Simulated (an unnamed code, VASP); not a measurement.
Two plane-wave programs on NiSeO

```
Ni O Se
1.0
     3.14206    0.00000    0.00000
    -1.57103    2.72111    0.00000
     0.00000    0.00000   28.91779
Ni O Se
1 1 1
Direct
  0.00000 0.00000 0.31737
  0.33333 0.66667 0.34655
  0.66667 0.33333 0.26976
```

Alike in both runs: task single point; functional PBE; k mesh 12 × 12 × 1; occupations fermi-dirac, width 0.02 eV; no spin polarisation.

```csv
,VASP,unnamed code
version,VASP 6.6.1,unnamed code
potentials or method,"VASP PAW PBE potentials, release 64 (Ni, O, Se)","plane waves, PAW"
plane-wave cutoff (eV),520,420
valence electrons in the cell,22,40
```

VASP gave:

```
rms of the force components (eV/Å) : 0.186
```

**Question.** What did the unnamed code give for the same quantities?

**Answer.** rms of the force components (eV/Å): 0.159.

Atom by atom the forces differ by 0.032 eV/Å (rms over components). VASP's potentials hold 22 valence electrons a cell and the unnamed code's 40, so a difference there can come from the potentials and not from the codes.

Cost of the runs:

- unnamed code: 8.2 s of wall time on 2 threads of an Arm Neoverse V2, started by `dft run input.yaml --threads 2 --pin off --max-ram 2764MiB --backend cpu --events-out ev --progress --plain --runs-dir out`.

Each time is that of a single run on a shared host, so it is rough. A run may also have computed things that aren't shown. The unnamed code was a development build. These times show the scale of the cost.
